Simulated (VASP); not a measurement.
# Lu (P6_3/mmc) in VASP: single point with r2SCAN

Aim: the single point of Lu with r2SCAN.

All numbers are computed with VASP 6.6.1; they aren't measurements. Logs are shortened: lines on timing, memory, paths and dates and some standing lists are left out, and cuts for length are marked.

## Step 1: The cell of the first run

Symmetry: P6_3/mmc, No. 194, hexagonal system. The conventional cell has a = 3.505 Å, b = 3.505 Å, c = 5.454 Å, α = 90.00°, β = 90.00°, γ = 120.00°. Lu (site symmetry -6m2) has 12 Lu at 3.40 to 3.50 Å within 4.5 Å.

## Step 2: Single point, r2SCAN

The input, POSCAR:

```
Lu
1.0
    3.5046535132      0.0000000000      0.0000000000
   -1.7523267566      3.0351189739      0.0000000000
    0.0000000000      0.0000000000      5.4543519543
Lu
2
Direct
    0.3333333333      0.6666666667      0.2500000000
    0.6666666667      0.3333333333      0.7500000000
```

The input, INCAR.step1:

```
PREC = Accurate
ENCUT = 520
ISMEAR = -1
SIGMA = 0.05
LREAL = False
LASPH = True
NELM = 80
NBANDS = 32
GGA = PE
ALGO = Normal
EDIFF = 1E-4
LWAVE = True
LCHARG = False
```

The input, INCAR.step2:

```
PREC = Accurate
ENCUT = 520
EDIFF = 1E-7
ISMEAR = -1
SIGMA = 0.05
LREAL = False
LASPH = True
NELM = 80
ALGO = Normal
ISIF = 2
LWAVE = False
LCHARG = False
METAGGA = R2SCAN
LMIXTAU = True
NBANDS = 32
ISTART = 1
```

The input, KPOINTS:

```
Automatic mesh
0
Gamma
  17 17 9
```

Potentials or basis: VASP PAW PBE potentials, release 64 (Lu).

Run with:

```
> cat potpaw_PBE.64/Lu/POTCAR > POTCAR
> cp INCAR.step1 INCAR
> mpirun -np 1 vasp_std > vasp.out
> cp INCAR.step2 INCAR
> mpirun -np 1 vasp_std > vasp.out
```

OUTCAR:

```text
PREC = Accurate
   ENCUT = 520
   EDIFF = 1E-7
   ISMEAR = -1
   LREAL = False
   LASPH = True
   NELM = 80
   ISIF = 2
   METAGGA = R2SCAN
   ISTART = 1

 ion  position               nearest neighbor table
   1  0.333  0.667  0.250-   2 3.40   2 3.40   2 3.40   2 3.40   2 3.40   2 3.40
   2  0.667  0.333  0.750-   1 3.40   1 3.40   1 3.40   1 3.40   1 3.40   1 3.40

  LATTYP: Found a hexagonal cell.
 ALAT       =     3.5046535132
 C/A-ratio  =     1.5563170321

  Lattice vectors:

 A1 = (   3.5046535132,   0.0000000000,   0.0000000000)
 A2 = (  -1.7523267566,   3.0351189739,   0.0000000000)
 A3 = (   0.0000000000,   0.0000000000,   5.4543519543)

Analysis of symmetry for initial positions (statically):
=====================================================================
 Subroutine PRICEL returns:
 Original cell was already a primitive cell.

 Routine SETGRP: Setting up the symmetry group for a
 hexagonal supercell.

 Subroutine GETGRP returns: Found 24 space group operations
 (whereof 12 operations were pure point group operations)
 out of a pool of 24 trial point group operations.

The static configuration has the point symmetry D_3d.
 The point group associated with its full space group is D_6h.

Analysis of symmetry for dynamics (positions and initial velocities):
=====================================================================
 Subroutine PRICEL returns:
 Original cell was already a primitive cell.

 Routine SETGRP: Setting up the symmetry group for a
 hexagonal supercell.

 Subroutine GETGRP returns: Found 24 space group operations
 (whereof 12 operations were pure point group operations)
 out of a pool of 24 trial point group operations.

The dynamic configuration has the point symmetry D_3d.
 The point group associated with its full space group is D_6h.

 Subroutine INISYM returns: Found 24 space group operations
 (whereof 12 operations are pure point group operations),
 and found     1 'primitive' translations

----------------------------------------------------------------------------------------

                                     Primitive cell

  volume of cell :      58.0182

  direct lattice vectors                    reciprocal lattice vectors
     3.504653513  0.000000000  0.000000000     0.285334911  0.164738188  0.000000000
    -1.752326757  3.035118974  0.000000000     0.000000000  0.329476376  0.000000000
     0.000000000  0.000000000  5.454351954     0.000000000  0.000000000  0.183339837

  length of vectors
     3.504653513  3.504653513  5.454351954     0.329476376  0.329476376  0.183339837

  position of ions in fractional coordinates (direct lattice)
     0.333333333  0.666666667  0.250000000
     0.666666667  0.333333333  0.750000000

  ion indices of the primitive-cell ions
   primitive index   ion index
                 1           1
                 2           2

----------------------------------------------------------------------------------------

 KPOINTS: Automatic mesh

Automatic generation of k-mesh.
 Grid dimensions read from file:
 generate k-points for:   17   17    9

 Generating k-lattice:

  Cartesian coordinates                     Fractional coordinates (reciprocal lattice)
     0.016784407  0.009690482  0.000000000     0.058823529 -0.000000000  0.000000000
     0.000000000  0.019380963  0.000000000     0.000000000  0.058823529  0.000000000
     0.000000000  0.000000000  0.020371093     0.000000000  0.000000000  0.111111111

  Length of vectors
     0.019380963  0.019380963  0.020371093

  Shift w.r.t. Gamma in fractional coordinates (k-lattice)
     0.000000000  0.000000000  0.000000000

 Subroutine IBZKPT returns following result:
 ===========================================

 Found    165 irreducible k-points:

 Following reciprocal coordinates:
            Coordinates               Weight
  0.000000  0.000000  0.000000      1.000000
  0.058824  0.000000  0.000000      6.000000
  0.117647  0.000000  0.000000      6.000000
  0.176471  0.000000  0.000000      6.000000
  0.235294  0.000000  0.000000      6.000000
  0.294118  0.000000  0.000000      6.000000
[... 16 lines left out ...]
  0.411765  0.117647  0.000000     12.000000
  0.176471  0.176471  0.000000      6.000000
 [... further k-points ...]
   k-points           NKPTS =    165   k-points in BZ     NKDIM =    165   number of bands    NBANDS=     32
   number of dos      NEDOS =    301   number of ions     NIONS =      2
   total plane-waves  NPLWV =  32928
   dimension x,y,z NGX =    28 NGY =   28 NGZ =   42
   dimension x,y,z NGXF=    56 NGYF=   56 NGZF=   84
   ions per type =               2
   NGX,Y,Z   is equivalent  to a cutoff of  13.28, 13.28, 12.80 a.u.
   NGXF,Y,Z  is equivalent  to a cutoff of  26.56, 26.56, 25.60 a.u.
 SYSTEM =  unknown system
   PREC   = accura    normal or accurate (medium, high low for compatibility)
   ISTART =      1    job   : 0-new  1-cont  2-samecut
   ICHARG =      0    charge: 1-file 2-atom 10-const
   ISPIN  =      1    spin polarized calculation?
   LNONCOLLINEAR =      F non collinear calculations
   LSORBIT =      F    spin-orbit coupling
   LASPH  =      T    aspherical Exc in radial PAW
   ENCUT  =  520.0 eV  38.22 Ry    6.18 a.u.   6.52  6.52 10.14*2*pi/ulx,y,z
   NELM   =     80;   NELMIN=  2; NELMDL=  0     # of ELM steps
   EDIFF  = 0.1E-06   stopping-criterion for ELM
   LREAL  =      F    real-space projection
   EDIFFG = 0.1E-05   stopping-criterion for IOM
   NSW    =      0    number of steps for IOM
   IBRION =     -1    ionic relax: 0-MD 1-quasi-New 2-CG
   NFREE  =      0    steps in history (QN), initial steepest desc. (CG)
   ISIF   =      2    stress and relaxation
   ISYM   =      2    0-nonsym 1-usesym 2-fastsym
   POTIM  = 0.5000    time-step for ionic-motion
   TEBEG  =    0.0;   TEEND  =   0.0 temperature during run
   PSTRESS=    0.0 pullay stress
   NELECT =      50.0000    total number of electrons
   NUPDOWN=      -1.0000    fix difference up-down
   EMIN   =  10.00;   EMAX   =-10.00  energy-range for DOS
   EFERMI =   0.00;   METHOD = LEGACY
   ISMEAR =    -1;   SIGMA  =   0.05  broadening in eV -4-tet -1-fermi 0-gaus
   EFERMI_NEDOS =   21; number of points for ismear=-14 and -15
   IALGO  =     38    algorithm
   IMIX   =      4    mixing-type and parameters
     AMIX     =   0.40;   BMIX     =  1.00
     AMIX_MAG =   1.60;   BMIX_MAG =  1.00
  volume/ion in A,a.u.               =      29.01       195.76
  Fermi-wavevector in a.u.,A,eV,Ry     =   1.557914  2.944031 33.022651  2.427096
  Thomas-Fermi vector in A             =   2.661495
   LORBIT       =      0    0 simple, 1 ext, 2 COOP (PROOUT), +10 PAW based schemes
   METAGGA = R2SCAN    functional components
   LHFCALC =     F    Hartree Fock is set to
   AEXX    =    0.0000 exact exchange contribution
   IVDW    =     0    specifies the selected vdW correction
   LEPSILON=     F    determine dielectric tensor
   LRPA    =     F    only Hartree local field effects (RPA)
 non-spin polarized calculation
  energy-cutoff  :      520.00
  volume of cell :       58.02
 maximum number of plane-waves:      1598
 NGX is ok and might be reduce to    28

 number of electron      49.9999996 magnetization

 Free energy of the ion-electron system (eV)
  ---------------------------------------------------
  ext. energy  EPLUGINS =         0.00000000
  ---------------------------------------------------
  free energy    TOTEN  =       -76.12866646 eV

  energy without entropy =      -76.10180772  energy(sigma->0) =      -76.11523709

 E-fermi :   2.1705     XC(G=0): -11.6209

 val. band max:        2.1690494282   @ k =   0.2353   0.1765   0.2222
 cond. band min:       2.1734339769   @ k =   0.2353   0.2353   0.3333
 fundamental gap:      0.0043845487
 Fermi energy:         2.1705406761

 k-point     1 :       0.0000    0.0000    0.0000
  band No.  band energies     occupation
      1     -55.6939      2.00000
      2     -55.6541      2.00000
      3     -26.0014      2.00000
      4     -25.5461      2.00000
      5     -25.5461      2.00000
      6     -25.4584      2.00000
[... 24 lines left out ...]
     31       5.9593      0.00000
     32       5.9593      0.00000

 k-point     2 :       0.0588    0.0000    0.0000
  band No.  band energies     occupation
      1     -55.6930      2.00000
      2     -55.6538      2.00000
      3     -25.9956      2.00000
      4     -25.5575      2.00000
      5     -25.5501      2.00000
      6     -25.4705      2.00000
[... 24 lines left out ...]
     31       5.8200      0.00000
     32       5.8637      0.00000

 k-point     3 :       0.1176    0.0000    0.0000
  band No.  band energies     occupation
      1     -55.6904      2.00000
      2     -55.6530      2.00000
      3     -25.9784      2.00000
      4     -25.5902      2.00000
      5     -25.5614      2.00000
      6     -25.5048      2.00000
[... 24 lines left out ...]
     31       5.6264      0.00000
     32       5.7330      0.00000

 k-point     4 :       0.1765    0.0000    0.0000
  band No.  band energies     occupation
      1     -55.6865      2.00000
      2     -55.6519      2.00000
      3     -25.9512      2.00000
      4     -25.6399      2.00000
      5     -25.5780      2.00000
      6     -25.5557      2.00000
[... 24 lines left out ...]
     31       5.9809      0.00000
     32       6.1092      0.00000

 k-point     5 :       0.2353    0.0000    0.0000
  band No.  band energies     occupation
      1     -55.6815      2.00000
      2     -55.6508      2.00000
      3     -25.9157      2.00000
      4     -25.7003      2.00000
      5     -25.6153      2.00000
      6     -25.5974      2.00000
[... 584 lines left out ...]
     31       7.5343      0.00000
     32       8.3263      0.00000

 k-point    22 :       0.3529    0.1176    0.0000
  band No.  band energies     occupation
      1     -55.6649      2.00000
      2     -55.6498      2.00000
      3     -25.8511      2.00000
      4     -25.7801      2.00000
      5     -25.7633      2.00000
      6     -25.6639      2.00000
[... 24 lines left out ...]
     31       8.1226      0.00000
     32       8.9721      0.00000

 k-point    23 :       0.4118    0.1176    0.0000
  band No.  band energies     occupation
      1     -55.6622      2.00000
      2     -55.6504      2.00000
      3     -25.8723      2.00000
      4     -25.7757      2.00000
      5     -25.7538      2.00000
      6     -25.6759      2.00000
[... 24 lines left out ...]
     31       8.5389      0.00000
     32       9.1987      0.00000

 k-point    24 :       0.1765    0.1765    0.0000
  band No.  band energies     occupation
      1     -55.6748      2.00000
      2     -55.6498      2.00000
      3     -25.8650      2.00000
      4     -25.7304      2.00000
      5     -25.7262      2.00000
      6     -25.6018      2.00000
[... 24 lines left out ...]
     31       6.7617      0.00000
     32       7.6640      0.00000

 [... further k-points ...]

------------------------ aborting loop because EDIFF is reached ----------------------------------------

  FORCE on cell =-STRESS in cart. coord.  units (eV):
  Direction    XX          YY          ZZ          XY          YZ          ZX
  --------------------------------------------------------------------------------------
  -------------------------------------------------------------------------------------
  Total        0.1065294      0.1065294      0.1475663      0.0000000      0.0000000     -0.0000000
  in kB        2.9418205      2.9418205      4.0750585      0.0000000      0.0000000     -0.0000000
  external PRESSURE =       3.3195665 kB  Pullay stress =       0.0000000 kB

 VOLUME and BASIS-vectors are now :
 -----------------------------------------------------------------------------
  energy-cutoff  :      520.00
  volume of cell :       58.02
      direct lattice vectors                 reciprocal lattice vectors
     3.504653513  0.000000000  0.000000000     0.285334911  0.164738188  0.000000000
    -1.752326757  3.035118974  0.000000000     0.000000000  0.329476376  0.000000000
     0.000000000  0.000000000  5.454351954     0.000000000  0.000000000  0.183339837

 POSITION                                       TOTAL-FORCE (eV/Angst)
 -----------------------------------------------------------------------------------
     -0.00000      2.02341      1.36359         0.000000     -0.000000      0.000000
      1.75233      1.01171      4.09076        -0.000000      0.000000      0.000000
 -----------------------------------------------------------------------------------
    total drift:                               -0.000000      0.000000     -0.000000

  FREE ENERGIE OF THE ION-ELECTRON SYSTEM (eV)
  ---------------------------------------------------
  free  energy   TOTEN  =       -76.1286664629 eV

  energy  without entropy=      -76.1018077242  energy(sigma->0) =      -76.11523709
```

Run time: 24 min. Hardware: 1 thread of Intel Xeon Platinum 8259CL at 2.50GHz (Skylake/Cascade Lake), shared host; peak memory 0.38 GiB.

Results:

| Quantity | Value |
| --- | --- |
| Free energy | -76.1287 eV |
| Pressure | 0.3 GPa |
| Band gap on the k mesh | zero (bands 25 and 26 overlap by 1.80 eV) |

Caveat: the PAW data sets were made with another functional, which shifts forces and pressure a little; spin-orbit coupling is left out, which moves the levels of the heavy elements.
